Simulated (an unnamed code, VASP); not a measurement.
# AlN in VASP and in the unnamed code

File POSCAR:

```
AlN
1.0
    3.1066937622      0.0000000000      0.0000000000
   -1.5533468811      2.6904757198      0.0000000000
    0.0000000000      0.0000000000      4.9785915530
Al N
2 2
Direct
    0.3333333333      0.6666666667     -0.0032954729
    0.6666666667      0.3333333333      0.4967045271
    0.3333333333      0.6666666667      0.3782954729
    0.6666666667      0.3333333333      0.8782954729
```

INCAR.step1

```
SYSTEM = AlN
PREC = Accurate ; ENCUT = 660
ISMEAR = 1 ; SIGMA = 0.05
LREAL = .FALSE. ; LASPH = .TRUE.
NELM = 120 ; NBANDS = 16
GGA = PE ; ALGO = Normal
EDIFF = 1E-5 ; LWAVE = .TRUE.
LCHARG = .FALSE. ; GGA_COMPAT = .FALSE.
```

File INCAR.step2:

```
SYSTEM = AlN
PREC = Accurate ; ENCUT = 660
EDIFF = 1E-6 ; ISMEAR = 1
SIGMA = 0.05 ; LREAL = .FALSE.
LASPH = .TRUE. ; NELM = 120
ALGO = Normal ; ISIF = 2
LWAVE = .FALSE. ; LCHARG = .FALSE.
METAGGA = R2SCAN ; LMIXTAU = .TRUE.
NBANDS = 16 ; ISTART = 1
GGA_COMPAT = .FALSE.
```

KPOINTS

```
regular mesh
0
G
  6 6 4
  0 0 0
```

Input for the unnamed code:

```yaml
crystal:
  lattice:
    - [3.1066937622, 0.0, 0.0]
    - [-1.5533468811, 2.6904757198, 0.0]
    - [0.0, 0.0, 4.978591553]
  atoms:
    - { symbol: Al, position: [0.3333333333, 0.6666666667, -0.0032954729] }
    - { symbol: Al, position: [0.6666666667, 0.3333333333, 0.4967045271] }
    - { symbol: "N", position: [0.3333333333, 0.6666666667, 0.3782954729] }
    - { symbol: "N", position: [0.6666666667, 0.3333333333, 0.8782954729] }
kpoints:
  mp_grid: { grid: [6, 6, 4] }
hamiltonian:
  xc: r2scan
scf:
  occupations: { method: cold, width: 0.05 }
  n_extra_bands: 5
output:
  forces: true
  stress: true
  eigenvalues: true
```

Alike in both runs: task single point; functional r2SCAN; k mesh 6 × 6 × 4; no spin polarisation.

|  | VASP | unnamed code |
| --- | --- | --- |
| version | VASP 6.6.1 | unnamed code |
| potentials or method | VASP PAW PBE potentials, release 64 (Al, N) | plane waves |
| plane-wave cutoff (eV) | 660 | 500 |
| occupations | methfessel-paxton of order 1, width 0.05 eV | cold, width 0.05 eV |
| valence electrons in the cell | 16 | 16 |

VASP gave:

```
gap on the k mesh at the Fermi level (eV) : 4.92
pressure (GPa)                            : -0.4
```

What did the unnamed code give for the same quantities?

gap on the k mesh at the Fermi level (eV): 4.88; pressure (GPa): 0.0.

VASP's potentials were made for PBE, not for r2SCAN.

Cost of the runs:

|  | VASP | unnamed code |
| --- | --- | --- |
| wall time | not given | 1.9 s |
| run on | 1 core | 4 threads |
| processor | Intel Xeon 8259CL | Arm Neoverse N1 |
| launch command | `mpirun -np 1 vasp_std > vasp.out` | `dft run input.yaml --threads 4 --pin off --max-ram 3686MiB --backend cpu --events-out ev --progress --plain --runs-dir out` |

Each time is that of a single run on a host shared with other jobs, which can slow it. A time includes anything else that the run computed. The unnamed code was a development build. These times show the scale of the cost.
